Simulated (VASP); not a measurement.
Set up this calculation in VASP 6.6.1, as the native input.

* Task: single point
* Functional: PBE
* Potentials or basis: VASP PAW PBE potentials, release 64 (Sn_d, Se)
* Cutoff: 520 eV
* k mesh: 12 × 12 × 6
* Occupations: gaussian, width 0.05 eV
* Spin: no spin polarisation
* Dipole correction: no
* Further INCAR settings: ALGO = Normal; EDIFF = 1e-06; NBANDS = 20

The structure of SnSe2 lies in POSCAR:

```
SnSe2
1.0
    3.8109987816      0.0000000000      0.0000000000
   -1.9054993908      3.3004217586      0.0000000000
    0.0000000000      0.0000000000      6.1370000000
Sn Se
1 2
Direct
    0.0000000000      0.0000000000      0.0000000000
    0.1470809460      0.5303204561      0.2500000000
    0.6666666667      0.3333333333      0.7500000000
```

This cell differs from its parent crystal: atom 2 (Se) moved by (-0.450, -0.450) A along x and y.

These files were run (other wordings do the same):

INCAR

```
  PREC = Accurate
  ENCUT = 520
  EDIFF = 1E-6
  ISMEAR = 0
  SIGMA = 0.05
  LREAL = False
  LASPH = True
  NELM = 80
  ALGO = Normal
  ISIF = 2
  LWAVE = False
  LCHARG = False
  GGA = PE
  NBANDS = 20
```

KPOINTS

```
Automatic mesh
0
Gamma
  12 12 6
```

Potentials or basis: VASP PAW PBE potentials, release 64 (Sn_d, Se).

Launch:

```bash
$ cat potpaw_PBE.64/Sn_d/POTCAR potpaw_PBE.64/Se/POTCAR > POTCAR
$ mpirun -np 1 vasp_std > vasp.out
```

It gave:

```
Pressure               : 9.4 GPa
Largest force          : 3.224 eV/Å
Band gap on the k mesh : zero (bands 13 and 14 overlap by 0.11 eV)
```

Caveat: the cell differs from its parent crystal (atom 2 (Se) moved by (-0.450, -0.450) A along x and y); the stress differs along the axes, from 6 to 14 GPa; semilocal functionals underestimate gaps, and a narrow one can read as zero; spin-orbit coupling is left out, which moves the levels of the heavy elements; forces of over 1 eV/Å act on the atoms, so gaps and moduli don't describe the material at rest.

It took 6.4 min on 1 thread of Intel(R) Xeon(R) Platinum 8375C CPU @ 2.90GHz (Ice Lake), on a shared host, peak memory 0.69 GiB.
